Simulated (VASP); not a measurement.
# Al16GeN15 (a cell with a defect) in VASP: notebook

The runs below take Al16GeN15 (a cell with a defect) through single point, relaxation of the atoms, with PBE.

All numbers are computed with VASP 6.6.1; they aren't measurements. Logs are shortened: lines on timing, memory, paths and dates and some standing lists are left out, and cuts for length are marked.

## 1. The cell of the first run

The cell holds a defect, 32 atoms: a = 6.260 Å, b = 6.260 Å, c = 10.035 Å, α = 90.00°, β = 90.00°, γ = 120.00°.

## 2. Single point, PBE

INCAR

```
SYSTEM = Al16GeN15
PREC = Accurate ; ENCUT = 520
EDIFF = 1E-6 ; ISMEAR = -1
SIGMA = 0.01 ; LREAL = Auto
LASPH = .True. ; NELM = 60
ALGO = Normal ; ISIF = 2
LWAVE = .False. ; LCHARG = .False.
GGA = PE ; NELECT = 138.0
NBANDS = 90
```

KPOINTS

```
Automatic mesh
0
Gamma
  2 2 2
  0.5 0.5 0.5
```

POSCAR

```
Al16GeN15
1.0
    6.2595139128      0.0000000578      0.0000000000
   -3.1297570064      5.4208980350      0.0000000000
    0.0000000000      0.0000000000     10.0348065929
Al N Ge
16 15 1
Direct
    0.3361064194      0.1634771379      0.2534069917
    0.1669018518      0.3319268880      0.4989475449
    0.3303419167      0.1683002555      0.7563481104
    0.1665412071      0.3323610404      1.0081358165
    0.3364181921      0.6706649510      0.2529684901
    0.1964545459      0.8483644762      0.5149832142
    0.3302134020      0.6597951824      0.7563503889
    0.1706996230      0.8344584557      0.9927765103
    0.8285430568      0.1629806117      0.2528576307
    0.6503636140      0.3021277427      0.5148908293
    0.8389049984      0.1686107085      0.7564294896
    0.6642326347      0.3281474794      0.9928762559
    0.8340160000      0.6656885400      0.2120740236
    0.6492591976      0.8496994379      0.5153088863
    0.8327508133      0.6659441714      0.7395493725
    0.6637773510      0.8351335382      0.9931852059
    0.3329804094      0.1658165543      0.4432271281
    0.1679284550      0.3313033838      0.1963708073
    0.3284110195      0.1702908174      0.9413366087
    0.1674072621      0.3309974457      0.6906177660
    0.3320948421      0.6702891455      0.4433242857
    0.1804535884      0.8371974291      0.1774913369
    0.3277421501      0.6588615878      0.9412519252
    0.1789959662      0.8370353683      0.7040180333
    0.8286331435      0.1666244585      0.4431975826
    0.6620866261      0.3190628811      0.1774900986
    0.8399221288      0.1712059677      0.9413457264
    0.6615327828      0.3195257621      0.7039916204
    0.6620040374      0.8369441835      0.1781591566
    0.8313689761      0.6674135028      0.9374717713
    0.6616698268      0.8371349415      0.7036703048
    0.8308856114      0.6677247177      0.4312121017
```

Potentials or basis: VASP PAW PBE potentials, release 64 (Al, N, Ge_d).

Run with:

```console
$ cat potpaw_PBE.64/Al/POTCAR potpaw_PBE.64/N/POTCAR potpaw_PBE.64/Ge_d/POTCAR > POTCAR
$ mpirun -np 1 vasp_std > vasp.out
```

OUTCAR:

```text
SYSTEM = Al16GeN15
   PREC = Accurate
   ENCUT = 520
   EDIFF = 1E-6
   ISMEAR = -1
   LREAL = Auto
   LASPH = .True.
   NELM = 60
   ISIF = 2
   GGA = PE
   NELECT = 138.0

 ion  position               nearest neighbor table
   1  0.336  0.163  0.253-  17 1.91  18 1.91  26 1.92  22 1.93   2 3.07   4 3.07   9 3.08   5 3.09
                            10 3.13   6 3.13  13 3.16  13 3.16  12 3.16   8 3.17   5 3.17   9 3.18
   2  0.167  0.332  0.499-  17 1.89  25 1.92  21 1.92  20 1.92   1 3.07   9 3.08   5 3.08   6 3.13
                            10 3.13   3 3.13   7 3.14  11 3.14  14 3.14  14 3.14  10 3.15   6 3.15
   3  0.330  0.168  0.756-  19 1.86  28 1.87  24 1.87  20 1.88   6 2.98   8 2.98  10 2.98  12 2.99
                             7 3.08  11 3.08   4 3.09   2 3.13  15 3.13  15 3.13  11 3.18   7 3.18
   4  0.167  0.332  0.008-  19 1.88  18 1.89  23 1.89  27 1.89   9 3.06   5 3.07   1 3.07  11 3.09
                             7 3.09   3 3.09  12 3.13  16 3.13   8 3.13  16 3.13   8 3.13  12 3.13
   5  0.336  0.671  0.253-  22 1.91  21 1.91  29 1.92  18 1.93   4 3.07   2 3.08   9 3.08   1 3.09
                            14 3.13   6 3.15  16 3.15  13 3.16  13 3.16   8 3.16   1 3.17   9 3.18
   6  0.196  0.848  0.515-  21 1.85  17 1.87  24 1.90  32 2.15  14 2.83  10 2.84   3 2.98   7 2.99
                            15 2.99   2 3.13   1 3.13   5 3.15   2 3.15
   7  0.330  0.660  0.756-  23 1.86  24 1.86  31 1.87  20 1.90  14 2.98   8 2.99  16 2.99   6 2.99
                            11 3.07   3 3.08   4 3.09  15 3.13   2 3.14  15 3.14   3 3.18  11 3.18
   8  0.171  0.834  0.993-  22 1.85  23 1.88  19 1.89  30 1.92  13 2.86   3 2.98   7 2.99  16 3.08
                            12 3.09  15 3.13   4 3.13   4 3.13   5 3.16   1 3.17  12 3.17  16 3.18
   9  0.829  0.163  0.253-  26 1.91  25 1.91  29 1.92  18 1.93   4 3.06   2 3.08   5 3.08   1 3.08
[... 15 lines left out ...]
  17  0.333  0.166  0.443-  10 1.87   6 1.87   2 1.89   1 1.91
  18  0.168  0.331  0.196-   4 1.89   1 1.91   9 1.93   5 1.93
  19  0.328  0.170  0.941-   3 1.86   4 1.88   8 1.89  12 1.89
  20  0.167  0.331  0.691-   3 1.88  11 1.90   7 1.90   2 1.92
  21  0.332  0.670  0.443-   6 1.85  14 1.87   5 1.91   2 1.92
  22  0.180  0.837  0.177-   8 1.85   5 1.91  13 1.91   1 1.93
  23  0.328  0.659  0.941-   7 1.86   8 1.88   4 1.89  16 1.90
  24  0.179  0.837  0.704-   7 1.86   3 1.87   6 1.90  15 1.91
  25  0.829  0.167  0.443-  10 1.85  14 1.87   9 1.91   2 1.92
  26  0.662  0.319  0.177-  12 1.85   9 1.91  13 1.91   1 1.92
  27  0.840  0.171  0.941-  11 1.86  12 1.88   4 1.89  16 1.90
  28  0.662  0.320  0.704-  11 1.86   3 1.87  10 1.90  15 1.91
  29  0.662  0.837  0.178-  16 1.86  13 1.89   5 1.92   9 1.92
  30  0.831  0.667  0.937-  16 1.90  12 1.92   8 1.92  15 1.99
  31  0.662  0.837  0.704-   7 1.87  11 1.87  15 1.89  14 1.90
  32  0.831  0.668  0.431-  14 2.14  10 2.15   6 2.15  13 2.20  15 3.09

  LATTYP: Found a hexagonal cell.
 ALAT       =     6.2595139128
 C/A-ratio  =     1.6031287306

  Lattice vectors:

 A1 = (   6.2595139128,   0.0000000578,   0.0000000000)
 A2 = (  -3.1297570064,   5.4208980350,   0.0000000000)
 A3 = (   0.0000000000,   0.0000000000,  10.0348065929)

Analysis of symmetry for initial positions (statically):
=====================================================================
 Subroutine PRICEL returns:
 Original cell was already a primitive cell.

 Routine SETGRP: Setting up the symmetry group for a
 hexagonal supercell.

 Subroutine GETGRP returns: Found  1 space group operations
 (whereof  1 operations were pure point group operations)
 out of a pool of 24 trial point group operations.

The static configuration has the point symmetry C_1 .

Analysis of symmetry for dynamics (positions and initial velocities):
=====================================================================
 Subroutine PRICEL returns:
 Original cell was already a primitive cell.

 Routine SETGRP: Setting up the symmetry group for a
 hexagonal supercell.

 Subroutine GETGRP returns: Found  1 space group operations
 (whereof  1 operations were pure point group operations)
 out of a pool of 24 trial point group operations.

The dynamic configuration has the point symmetry C_1 .

 Subroutine INISYM returns: Found  1 space group operations
 (whereof  1 operations are pure point group operations),
 and found     1 'primitive' translations

----------------------------------------------------------------------------------------

                                     Primitive cell

  volume of cell :     340.5029

  direct lattice vectors                    reciprocal lattice vectors
     6.259513913  0.000000058  0.000000000     0.159756813  0.092235641  0.000000000
    -3.129757006  5.420898035  0.000000000    -0.000000002  0.184471279  0.000000000
     0.000000000  0.000000000 10.034806593     0.000000000  0.000000000  0.099653141

  length of vectors
[... 72 lines left out ...]
   NGXF,Y,Z  is equivalent  to a cutoff of  25.50, 25.50, 26.51 a.u.
 SYSTEM =  Al16GeN15
   PREC   = accura    normal or accurate (medium, high low for compatibility)
   ISTART =      0    job   : 0-new  1-cont  2-samecut
   ICHARG =      2    charge: 1-file 2-atom 10-const
   ISPIN  =      1    spin polarized calculation?
   LNONCOLLINEAR =      F non collinear calculations
   LSORBIT =      F    spin-orbit coupling
   LASPH  =      T    aspherical Exc in radial PAW
   ENCUT  =  520.0 eV  38.22 Ry    6.18 a.u.  11.64 11.64 18.66*2*pi/ulx,y,z
   NELM   =     60;   NELMIN=  2; NELMDL= -5     # of ELM steps
   EDIFF  = 0.1E-05   stopping-criterion for ELM
   LREAL  =      T    real-space projection
   EDIFFG = 0.1E-04   stopping-criterion for IOM
   NSW    =      0    number of steps for IOM
   IBRION =     -1    ionic relax: 0-MD 1-quasi-New 2-CG
   NFREE  =      0    steps in history (QN), initial steepest desc. (CG)
   ISIF   =      2    stress and relaxation
   ISYM   =      2    0-nonsym 1-usesym 2-fastsym
   POTIM  = 0.5000    time-step for ionic-motion
   TEBEG  =    0.0;   TEEND  =   0.0 temperature during run
   PSTRESS=    0.0 pullay stress
   NELECT =     138.0000    total number of electrons
   NUPDOWN=      -1.0000    fix difference up-down
   EMIN   =  10.00;   EMAX   =-10.00  energy-range for DOS
   EFERMI =   0.00;   METHOD = LEGACY
   ISMEAR =    -1;   SIGMA  =   0.01  broadening in eV -4-tet -1-fermi 0-gaus
   EFERMI_NEDOS =   21; number of points for ismear=-14 and -15
   IALGO  =     38    algorithm
   IMIX   =      4    mixing-type and parameters
     AMIX     =   0.40;   BMIX     =  1.00
     AMIX_MAG =   1.60;   BMIX_MAG =  1.00
  volume/ion in A,a.u.               =      10.64        71.81
  Fermi-wavevector in a.u.,A,eV,Ry     =   1.211512  2.289425 19.970092  1.467760
  Thomas-Fermi vector in A             =   2.347025
   LORBIT       =      0    0 simple, 1 ext, 2 COOP (PROOUT), +10 PAW based schemes
   GGA     = PE    functional components
   LHFCALC =     F    Hartree Fock is set to
   AEXX    =    0.0000 exact exchange contribution
   IVDW    =     0    specifies the selected vdW correction
   LEPSILON=     F    determine dielectric tensor
   LRPA    =     F    only Hartree local field effects (RPA)
 non-spin polarized calculation
  energy-cutoff  :      520.00
  volume of cell :      340.50
 maximum number of plane-waves:      9165
 NGX is ok and might be reduce to    48

 number of electron     137.9999986 magnetization

 Free energy of the ion-electron system (eV)
  ---------------------------------------------------
  ext. energy  EPLUGINS =         0.00000000
  ---------------------------------------------------
  free energy    TOTEN  =      -216.81098538 eV

  energy without entropy =     -216.81098538  energy(sigma->0) =     -216.81098538

 E-fermi :   9.2942     XC(G=0): -11.0253

 val. band max:        9.0177663490   @ k =   0.0000   0.2500   0.2500
 cond. band min:      10.5478580844   @ k =   0.2500  -0.2500   0.2500
 fundamental gap:      1.5300917354
 Fermi energy:         9.2941628206

 k-point     1 :       0.2500    0.2500    0.2500
  band No.  band energies     occupation
      1     -13.5597      2.00000
      2     -13.5522      2.00000
      3     -13.5521      2.00000
      4     -13.4927      2.00000
      5     -13.4924      2.00000
      6      -8.5421      2.00000
[... 997 lines left out ...]
     80      12.4667      0.00000
     81      12.7690      0.00000
 [bands above 81 left out]

------------------------ aborting loop because EDIFF is reached ----------------------------------------

  FORCE on cell =-STRESS in cart. coord.  units (eV):
  Direction    XX          YY          ZZ          XY          YZ          ZX
  --------------------------------------------------------------------------------------
  -------------------------------------------------------------------------------------
  Total       36.8495138     34.4827722     36.0961700     -2.0230279      0.1058858     -0.2897223
  in kB      173.3889785    162.2526874    169.8442503     -9.5190061      0.4982272     -1.3632380
  external PRESSURE =     168.4953054 kB  Pullay stress =       0.0000000 kB

 VOLUME and BASIS-vectors are now :
 -----------------------------------------------------------------------------
  energy-cutoff  :      520.00
  volume of cell :      340.50
      direct lattice vectors                 reciprocal lattice vectors
     6.259513913  0.000000058  0.000000000     0.159756813  0.092235641  0.000000000
    -3.129757006  5.420898035  0.000000000    -0.000000002  0.184471279  0.000000000
     0.000000000  0.000000000 10.034806593     0.000000000  0.000000000  0.099653141

 POSITION                                       TOTAL-FORCE (eV/Angst)
 -----------------------------------------------------------------------------------
      1.59222      0.88619      2.54289         0.127453     -0.089105     -0.219359
      0.00587      1.79934      5.00684        -0.266642      0.152641     -0.075942
      1.54104      0.91234      7.58981         0.143961     -0.085679     -0.057473
      0.00226      1.80170      0.08164        -0.103126      0.058865     -0.150602
      0.00680      3.63561      2.53849         0.063493     -0.048420     -0.081632
     -1.42546      4.59890      5.16776        -0.073622      0.081144     -0.080477
[... 24 lines left out ...]
      1.52170      4.53802      7.06120        -0.188396      0.108186      0.178673
      3.11112      3.61967      4.32713         0.073378     -0.041918      0.016221
 -----------------------------------------------------------------------------------
    total drift:                               -0.001328     -0.002634      0.020147

  FREE ENERGIE OF THE ION-ELECTRON SYSTEM (eV)
  ---------------------------------------------------
  free  energy   TOTEN  =      -216.8109853805 eV

  energy  without entropy=     -216.8109853805  energy(sigma->0) =     -216.81098538
```

Wall time 24 min (1 thread of Intel Xeon 8259CL, shared host); peak memory 0.57 GiB.

What came out:

* Free energy: -216.8110 eV
* Largest force: 0.451 eV/Å

Forces on the atoms (eV/Å):
```
Al   0.127 -0.089 -0.219
Al  -0.267  0.153 -0.076
Al   0.144 -0.086 -0.057
Al  -0.103  0.059 -0.151
Al   0.063 -0.048 -0.082
Al  -0.074  0.081 -0.080
Al   0.131 -0.033 -0.091
Al  -0.097  0.100 -0.080
Al   0.075 -0.051 -0.079
Al  -0.097  0.027 -0.067
Al   0.093 -0.108 -0.090
Al  -0.133  0.040 -0.092
Al   0.159 -0.104 -0.087
Al  -0.121  0.061 -0.149
Al   0.153 -0.093 -0.094
Al  -0.135  0.074 -0.087
N    0.361 -0.214  0.167
N   -0.139  0.078  0.222
N    0.126 -0.068  0.072
N   -0.146  0.103  0.017
N    0.204 -0.021  0.123
N   -0.202  0.090  0.126
N    0.198 -0.087  0.089
N   -0.204  0.101  0.067
N    0.111 -0.153  0.125
N   -0.168  0.127  0.134
N    0.179 -0.131  0.084
N   -0.192  0.143  0.061
N   -0.146  0.106 -0.014
N    0.213 -0.121  0.114
N   -0.188  0.108  0.179
Ge   0.073 -0.042  0.016
```

Levels at points of the mesh, in eV from the Fermi level:
| k point | band 66 | band 67 | band 68 | band 69 | band 70 | band 71 | band 72 | band 73 |
| --- | --- | --- | --- | --- | --- | --- | --- | --- |
| (0.25, 0.25, 0.25) | -3.63 | -1.63 | -1.45 | -0.91 | 1.68 | 2.38 | 2.80 | 3.02 |

Caveat: the k points lie up to 0.58 Å⁻¹ apart; the cell carries a net charge on a neutralising background, which shifts energy and pressure; the cell is charged against a uniform background, so pressure and absolute levels hang on convention.

## 3. Relaxation of the atoms, PBE

INCAR

```
PREC = Accurate
ENCUT = 520
EDIFF = 1E-7
ISMEAR = 0
SIGMA = 0.01
LREAL = Auto
LASPH = T
NELM = 80
ALGO = Normal
ISIF = 2
LWAVE = F
LCHARG = F
GGA = PE
IBRION = 2
NSW = 100
EDIFFG = -0.03
NELECT = 138.0
```

KPOINTS

```
Automatic mesh
0
Gamma
  1 1 1
  0.25 0.25 0.25
```

POSCAR

```
Al16GeN15
1.0
    6.2595139100      0.0000000600      0.0000000000
   -3.1297570100      5.4208980300      0.0000000000
    0.0000000000      0.0000000000     10.0348065900
Al N Ge
16 15 1
Direct
    0.3333333300      0.1666666700      0.2496176900
    0.1666666700      0.3333333300      0.4996176900
    0.3333333300      0.1666666700      0.7496176900
    0.1666666700      0.3333333300      0.9996176900
    0.3333333300      0.6666666700      0.2496176900
    0.1666666700      0.8333333300      0.4996176900
    0.3333333300      0.6666666700      0.7496176900
    0.1666666700      0.8333333300      0.9996176900
    0.8333333300      0.1666666700      0.2496176900
    0.6666666700      0.3333333300      0.4996176900
    0.8333333300      0.1666666700      0.7496176900
    0.6666666700      0.3333333300      0.9996176900
    0.8333333300      0.6666666700      0.2496176900
    0.6666666700      0.8333333300      0.4996176900
    0.8333333300      0.6666666700      0.7496176900
    0.6666666700      0.8333333300      0.9996176900
    0.3333333300      0.1666666700      0.4403823100
    0.1666666700      0.3333333300      0.1903823100
    0.3333333300      0.1666666700      0.9403823100
    0.1666666700      0.3333333300      0.6903823100
    0.3333333300      0.6666666700      0.4403823100
    0.1666666700      0.8333333300      0.1903823100
    0.3333333300      0.6666666700      0.9403823100
    0.1666666700      0.8333333300      0.6903823100
    0.8333333300      0.1666666700      0.4403823100
    0.6666666700      0.3333333300      0.1903823100
    0.8333333300      0.1666666700      0.9403823100
    0.6666666700      0.3333333300      0.6903823100
    0.6666666700      0.8333333300      0.1903823100
    0.8333333300      0.6666666700      0.9403823100
    0.6666666700      0.8333333300      0.6903823100
    0.8333333300      0.6666666700      0.4403823100
```

Potentials or basis: VASP PAW PBE potentials, release 64 (Al, N, Ge_d).

Run with:

```console
$ cat potpaw_PBE.64/Al/POTCAR potpaw_PBE.64/N/POTCAR potpaw_PBE.64/Ge_d/POTCAR > POTCAR
$ mpirun -np 1 vasp_std > vasp.out
```

Wall time 37 min (1 thread of Intel Xeon 8259CL, shared host); peak memory 0.5 GiB.

The run converged. Its results:

| Quantity | Value |
| --- | --- |
| Free energy | -220.1132 eV |
| Energy gained by relaxing | 148.8 meV/atom |
| Ionic steps | 20 |
| Largest force after relaxing | 0.028 eV/Å |

Forces in eV/Å, atoms in the order of the input:
```
Al  -0.002  0.001  0.005
Al   0.000  0.000 -0.011
Al   0.005 -0.003  0.007
Al   0.000  0.000 -0.011
Al   0.000 -0.002  0.005
Al  -0.008 -0.005  0.007
Al   0.000  0.006  0.007
Al   0.010  0.006  0.006
Al   0.002  0.001  0.005
Al   0.000  0.009  0.007
Al  -0.005 -0.003  0.007
Al   0.000 -0.012  0.006
Al   0.000  0.000  0.021
Al   0.008 -0.005  0.007
Al   0.000  0.000  0.020
Al  -0.010  0.006  0.006
N    0.001 -0.001  0.001
N    0.000  0.000 -0.011
N   -0.002  0.001  0.003
N    0.000  0.000  0.024
N    0.000  0.001  0.001
N    0.001  0.001 -0.015
N    0.000 -0.002  0.003
N   -0.001 -0.001 -0.007
N   -0.001 -0.001  0.001
N    0.000 -0.002 -0.015
N    0.002  0.001  0.003
N    0.000  0.001 -0.007
N   -0.001  0.001 -0.015
N    0.000  0.000 -0.026
N    0.001 -0.001 -0.007
Ge   0.000  0.000 -0.028
```

The path:
| step | energy change (eV) | largest force (eV/Å) | pressure (GPa) |
| --- | --- | --- | --- |
| 1 | 0.0000 | 9.5281 | 20.49 |
| 2 | -1.1470 | 5.6485 | 17.81 |
| 3 | -3.9180 | 1.5502 | 17.28 |
| 4 | -4.4501 | 0.9902 | 17.00 |
| 5 | -4.4640 | 1.2147 | 17.00 |
| 6 | -4.6428 | 0.5426 | 16.59 |
| 7 | -4.6429 | 0.5476 | 16.58 |
| 8 | -4.7298 | 0.4332 | 16.40 |
| 9 | -4.7322 | 0.5468 | 16.37 |
| 10 | -4.7501 | 0.2335 | 16.32 |
| 11 | -4.7502 | 0.2355 | 16.32 |
| 12 | -4.7561 | 0.1480 | 16.29 |
| 13 | -4.7562 | 0.1585 | 16.29 |
| 14 | -4.7595 | 0.1228 | 16.28 |
| 15 | -4.7596 | 0.1291 | 16.27 |
| 16 | -4.7611 | 0.0462 | 16.26 |
| 17 | -4.7612 | 0.0515 | 16.26 |
| 18 | -4.7620 | 0.0508 | 16.26 |
| 19 | -4.7620 | 0.0548 | 16.26 |
| 20 | -4.7625 | 0.0275 | 16.25 |

Final structure:
```xyz
32
Lattice="6.2595 0.0000 0.0000 -3.1298 5.4209 0.0000 0.0000 0.0000 10.0348" Properties=species:S:1:pos:R:3 pbc="T T T"
Al    1.5884    0.8899    2.5322
Al    0.0000    1.8070    4.9982
Al    1.5378    0.9191    7.5817
Al    0.0000    1.8070    0.0750
Al    0.0000    3.6411    2.5322
Al   -1.4168    4.6029    5.1605
Al    0.0000    3.5827    7.5817
Al   -1.5434    4.5298    9.9564
Al    4.6711    0.8899    2.5322
Al    3.1298    1.6360    5.1605
Al    4.7217    0.9191    7.5817
Al    3.1298    1.7822    9.9564
Al    3.1298    3.6139    2.1197
Al    1.4168    4.6029    5.1605
Al    3.1298    3.6139    7.4101
Al    1.5434    4.5298    9.9564
N     1.5788    0.8954    4.4402
N     0.0000    1.8070    1.9638
N     1.5291    0.9241    9.4375
N     0.0000    1.8070    6.9202
N     0.0000    3.6300    4.4402
N    -1.5079    4.5503    1.7765
N     0.0000    3.5726    9.4375
N    -1.5102    4.5490    7.0552
N     4.6807    0.8954    4.4402
N     3.1298    1.7412    1.7765
N     4.7304    0.9241    9.4375
N     3.1298    1.7439    7.0552
N     1.5079    4.5503    1.7765
N     3.1298    3.6139    9.4017
N     1.5102    4.5490    7.0552
Ge    3.1298    3.6139    4.3188
```

Levels at points of the mesh, in eV from the Fermi level:
```
           k point  band 65  band 66  band 67  band 68  band 69  band 70  band 71  band 72  band 73  band 74
(0.25, 0.25, 0.25)    -3.04    -2.88    -0.80    -0.64    -0.10     2.46     3.15     3.59     3.80     3.91
```

Caveat: the k points lie up to 1.16 Å⁻¹ apart, too coarse for converged energies, forces and pressures; the cell carries a net charge on a neutralising background, which shifts energy and pressure; the cell is charged against a uniform background, so pressure and absolute levels hang on convention.
